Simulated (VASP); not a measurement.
# Ge2P (P6_3/mmc) in VASP: further runs, part 2 of 2

VASP 6.6.1. The steps go on from the part before.

## Step 4: Relaxation of cell and atoms, PBE

INCAR reads:

```
SYSTEM = Ge2P
  ALGO = Normal
  EDIFF = 1E-6
  EDIFFG = -0.01
  ENCUT = 600
  GGA = PE
  IBRION = 2
  ISIF = 3
  ISMEAR = 0
  LASPH = .True.
  LCHARG = .False.
  LREAL = .False.
  LWAVE = .False.
  NELM = 60
  NSW = 100
  PREC = Accurate
  SIGMA = 0.1
```

KPOINTS reads:

```
k-points
0
Gamma
  12 12 4
  0 0 0
```

POSCAR reads:

```
Ge2P
1.0
    3.2958126900      0.0000000000      0.0000000000
   -1.6479063500      2.8542575200      0.0000000000
    0.0000000000      0.0000000000     11.4449453900
Ge P
4 2
Direct
    0.6666666700      0.3333333300      0.8998116300
    0.3333333300      0.6666666700      0.3998116300
    0.6666666700      0.3333333300      0.6001883700
    0.3333333300      0.6666666700      0.1001883700
    0.0000000000      0.0000000000      0.7500000000
    0.0000000000      0.0000000000      0.2500000000
```

Potentials or basis: VASP PAW PBE potentials, release 64 (Ge_d, P).

Command:

```sh
cat potpaw_PBE.64/Ge_d/POTCAR potpaw_PBE.64/P/POTCAR > POTCAR
mpirun -np 1 vasp_std > vasp.out
```

OUTCAR:

```text
SYSTEM = Ge2P
   EDIFF = 1E-6
   EDIFFG = -0.01
   ENCUT = 600
   GGA = PE
   IBRION = 2
   ISIF = 3
   ISMEAR = 0
   LASPH = .True.
   LREAL = .False.
   NELM = 60
   NSW = 100
   PREC = Accurate

 ion  position               nearest neighbor table
   1  0.667  0.333  0.900-   5 2.56   5 2.56   5 2.56
   2  0.333  0.667  0.400-   6 2.56   6 2.56   6 2.56
   3  0.667  0.333  0.600-   5 2.56   5 2.56   5 2.56
   4  0.333  0.667  0.100-   6 2.56   6 2.56   6 2.56
   5  0.000  0.000  0.750-   1 2.56   3 2.56   1 2.56   3 2.56   1 2.56   3 2.56
   6  0.000  0.000  0.250-   2 2.56   4 2.56   2 2.56   4 2.56   2 2.56   4 2.56

  LATTYP: Found a hexagonal cell.
 ALAT       =     3.2958126900
 C/A-ratio  =     3.4725715526

  Lattice vectors:

 A1 = (   3.2958126900,   0.0000000000,   0.0000000000)
 A2 = (  -1.6479063500,   2.8542575200,   0.0000000000)
[... 396 lines left out ...]
  free energy    TOTEN  =       -27.58506994 eV

  energy without entropy =      -27.57255610  energy(sigma->0) =      -27.57881302

 E-fermi :   6.6594     XC(G=0): -10.7893

 val. band max:        6.6521644666   @ k =   0.4167   0.0833   0.2500
 cond. band min:       6.6983709126   @ k =   0.2500   0.1667   0.2500
 fundamental gap:      0.0462064460
 Fermi energy:         6.6594434898

 k-point     1 :       0.0000    0.0000    0.0000
  band No.  band energies     occupation
      1     -18.2198      2.00000
      2     -18.2198      2.00000
      3     -18.2115      2.00000
      4     -18.2115      2.00000
      5     -18.1935      2.00000
      6     -18.1848      2.00000
[... 997 lines left out ...]
     38       9.0840      0.00000
     39      10.3559      0.00000

 [... further k-points ...]

------------------------ aborting loop because EDIFF is reached ----------------------------------------

  FORCE on cell =-STRESS in cart. coord.  units (eV):
  Direction    XX          YY          ZZ          XY          YZ          ZX
  --------------------------------------------------------------------------------------
  -------------------------------------------------------------------------------------
  Total       -0.0267486     -0.0267486     -0.0580316      0.0000000     -0.0000000     -0.0000000
  in kB       -0.3763088     -0.3763088     -0.8164089      0.0000000     -0.0000000     -0.0000000
  external PRESSURE =      -0.5230088 kB  Pullay stress =       0.0000000 kB
[... 21 lines left out ...]
  FREE ENERGIE OF THE ION-ELECTRON SYSTEM (eV)
  ---------------------------------------------------
  free  energy   TOTEN  =       -27.5850699426 eV

  energy  without entropy=      -27.5725560954  energy(sigma->0) =      -27.57881302

 reached required accuracy - stopping structural energy minimisation
```

CONTCAR:

```text
Ge2P
   1.00000000000000
     3.5783485623146811   -0.0000000004889959   -0.0000000000000000
    -1.7891742870094516    3.0989407642578679    0.0000000000000000
     0.0000000000000000    0.0000000000000000   10.2700257898940972
  Ge              P
     4     2
Direct
     0.6666666699999979    0.3333333300000021    0.9035507916255884
     0.3333333300000021    0.6666666699999979    0.4035507916255884
     0.6666666699999979    0.3333333300000021    0.5964492083744116
     0.3333333300000021    0.6666666699999979    0.0964492083744115
     0.0000000000000000    0.0000000000000000    0.7500000000000000
     0.0000000000000000    0.0000000000000000    0.2500000000000000

  0.00000000E+00  0.00000000E+00  0.00000000E+00
  0.00000000E+00  0.00000000E+00  0.00000000E+00
  0.00000000E+00  0.00000000E+00  0.00000000E+00
  0.00000000E+00  0.00000000E+00  0.00000000E+00
  0.00000000E+00  0.00000000E+00  0.00000000E+00
  0.00000000E+00  0.00000000E+00  0.00000000E+00
```

It took 26 min on 1 thread of Intel Xeon 6975P-C (Granite Rapids), shared host; peak memory 0.41 GiB.

Results:

```
Free energy                           : -27.5851 eV
Relaxed volume                        : 18.98 Å³/atom
Relaxed cell                          : a = 3.578 Å, b = 3.578 Å, c = 10.270 Å, α = 90.00°, β = 90.00°, γ = 120.00°
Space group after relaxing (to 0.1 Å) : P6_3/mmc (No. 194)
Energy gained by relaxing             : 123.6 meV/atom
Ionic steps                           : 21
Pressure after relaxing               : -0.1 GPa
Band gap on the k mesh                : zero (bands 33 and 34 overlap by 4.16 eV)
```

Forces in eV/Å, atoms in the order of the input:
```
Ge   0.000  0.000 -0.003
Ge   0.000  0.000 -0.003
Ge   0.000  0.000  0.003
Ge   0.000  0.000  0.003
P    0.000  0.000  0.000
P    0.000  0.000  0.000
```

Step by step:
```tsv
step	energy change (eV)	largest force (eV/Å)	pressure (GPa)	volume (Å³)
1	0.0000	0.3936	3.65	107.66
2	-0.4827	0.3571	0.10	113.97
3	-0.5143	0.3377	-3.34	125.70
4	-0.6557	0.0570	-2.39	120.63
5	-0.6581	0.0154	-2.09	119.55
6	-0.6825	0.4523	0.78	115.32
7	-0.6905	0.2909	-0.17	116.72
8	-0.7070	0.2360	-0.38	115.70
9	-0.7324	0.0615	0.78	112.69
10	-0.7380	0.0961	-0.60	114.50
11	-0.7391	0.0490	-0.16	113.97
12	-0.7412	0.0296	-0.04	113.93
13	-0.7414	0.0112	-0.05	113.94
14	-0.7414	0.0121	-0.07	113.94
15	-0.7415	0.0123	-0.03	113.71
16	-0.7413	0.0126	0.11	113.44
17	-0.7414	0.0132	0.16	113.60
18	-0.7415	0.0134	0.09	113.68
19	-0.7415	0.0135	0.02	113.70
20	-0.7415	0.0116	0.11	113.69
21	-0.7415	0.0027	-0.05	113.89
```

Final structure:
```
CELL_PARAMETERS angstrom
3.57835 0.00000 0.00000
-1.78917 3.09894 0.00000
0.00000 0.00000 10.27003
ATOMIC_POSITIONS crystal
Ge 0.66667 0.33333 0.90355
Ge 0.33333 0.66667 0.40355
Ge 0.66667 0.33333 0.59645
Ge 0.33333 0.66667 0.09645
P 0.00000 0.00000 0.75000
P 0.00000 0.00000 0.25000
```

## Step 5: Overview

```tsv
task	cell	k mesh	cutoff (eV)	gap on the mesh (eV)	pressure (GPa)
single point	a = 3.296, b = 3.296, c = 11.445 Å, angles 90.0, 90.0, 120.0°, 6 atoms, atomic positions A	6 × 6 × 2	520	none	3.6
single point	a = 3.578, b = 3.578, c = 10.259 Å, angles 90.0, 90.0, 120.0°, 6 atoms, atomic positions B	12 × 12 × 4	520	none	0.0
relaxation of cell and atoms	relaxed from a = 3.296, b = 3.296, c = 11.445 Å, angles 90.0, 90.0, 120.0°, 6 atoms, atomic positions A	12 × 12 × 4	600	none	-0.1
```

Alike in all rows: level PBE; potentials or basis VASP PAW PBE potentials, release 64 (Ge_d, P); no spin polarisation; smearing gaussian 0.1 eV.

Caveats: some runs use coarse meshes.

Total energies depend on the potentials used, so only differences within one code and one set of settings carry meaning.

The gap in the log of VASP goes by the Fermi energy; the results here count the filled bands.